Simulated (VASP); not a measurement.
Here is a VASP 6.6.1 calculation.

The input INCAR:

```
PREC = Accurate ; ENCUT = 750
EDIFF = 1E-8 ; ISMEAR = 0
SIGMA = 0.01 ; LREAL = False
LASPH = True ; NELM = 120
ALGO = Normal ; ISIF = 3
LWAVE = False ; LCHARG = False
GGA = PS ; NBANDS = 13
IBRION = 6 ; NFREE = 2
POTIM = 0.015 ; NSW = 1
GGA_COMPAT = False
```

Contents of KPOINTS:

```
Automatic mesh
0
Gamma
  8 8 8
```

POSCAR

```
Li2S
1.0
    0.0000000000      2.7518746869      2.7518746869
    2.7518746869      0.0000000000      2.7518746869
    2.7518746869      2.7518746869      0.0000000000
Li S
2 1
Direct
    0.2500000000      0.2500000000      0.2500000000
    0.7500000000      0.7500000000      0.7500000000
    0.0000000000      0.0000000000      0.0000000000
```

Potentials or basis: VASP PAW PBE potentials, release 64 (Li_sv, S).

Command:

```sh
$ cat potpaw_PBE.64/Li_sv/POTCAR potpaw_PBE.64/S/POTCAR > POTCAR
$ mpirun -np 1 vasp_std > vasp.out
```

Question: Predict the elastic constants C11, C12, C44.

Answer: 104, 35, 41 GPa.

Question: Predict the Voigt bulk modulus.

Answer: 58 GPa.

Question: What does it give for the highest phonon frequency at Γ, LO-TO splitting left out?

Answer: 425 cm⁻¹.

Phonon frequencies in cm⁻¹ (negative: imaginary):
```csv
q point,frequencies
"(0.000, 0.000, 0.000)",0 0 0 387 387 387 425 425 425
```

Note on the elastic constants: the cell is under a pressure of 4.0 GPa, the mean of the first three numbers on the first "in kB" line of OUTCAR. By the convention of its IBRION = 6 tables, VASP leaves the pressure out of the nine constants of the upper-left block (C11, C12, …, C33). The slopes of stress against strain, which give the moduli and decide stability, include it. So 4.0 GPa was added to those nine, and the others, such as C44, are unchanged. That makes C11 104 GPa in place of 100, and the Voigt bulk modulus 58 GPa in place of 54.

Caveat: the cell is under stress, which shifts elastic constants; the PAW data sets were made with another functional, which shifts forces and pressure a little.

Run time: the PBEsol elastic-constant run behind this (3 atoms in its input) took 12 min of wall time on one MPI rank of Intel Xeon Platinum 8259CL (Skylake/Cascade Lake). The host was shared with other jobs.
